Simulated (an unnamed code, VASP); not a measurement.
# Two plane-wave programs on GaP

```
Ga P
1.0
     0.00000    2.86151    2.65712
     2.86151    0.00000    2.65712
     2.86151    2.86151    0.00000
Ga P
1 1
Direct
  0.00000 0.00000 0.00000
  0.75000 0.75000 0.75000
```

Change from the starting cell: strain +0.050 along x and y, -0.025 along z, atoms carried along.

Alike in both runs: task single point; functional r2SCAN; k mesh 8 × 8 × 8; occupations gaussian, width 0.05 eV; no spin polarisation.

```csv
,VASP,unnamed code
version,VASP 6.6.1,unnamed code
potentials or method,"VASP PAW PBE potentials, release 64 (Ga_d, P)","scalar-relativistic, plane waves, PAW"
plane-wave cutoff (eV),520,500
valence electrons in the cell,18,18
```

VASP gave:

```
gap on the k mesh at the Fermi level (eV)                     : 1.30
least direct gap on the mesh (eV)                             : 1.43
pressure (GPa)                                                : -5.5
traceless stress, the component that is largest in VASP (GPa) : 3.47
```

Task: Estimate the unnamed code's values.

Result: gap on the k mesh at the Fermi level (eV): 1.29; least direct gap on the mesh (eV): 1.45; pressure (GPa): -5.5; traceless stress, the component that is largest in VASP (GPa): 3.47.

VASP's potentials were made for PBE, not for r2SCAN.

Cost of the runs:

- unnamed code: 4.2 s of wall time on 2 threads of an Arm Neoverse V1, started by `dft run input.yaml --threads 2 --pin off --max-ram 5120MiB --backend cpu --events-out ev --progress --plain --runs-dir out`.

Each run was timed once on a shared host, so it is rough. A time includes anything else that the run computed. The unnamed code was a development build.
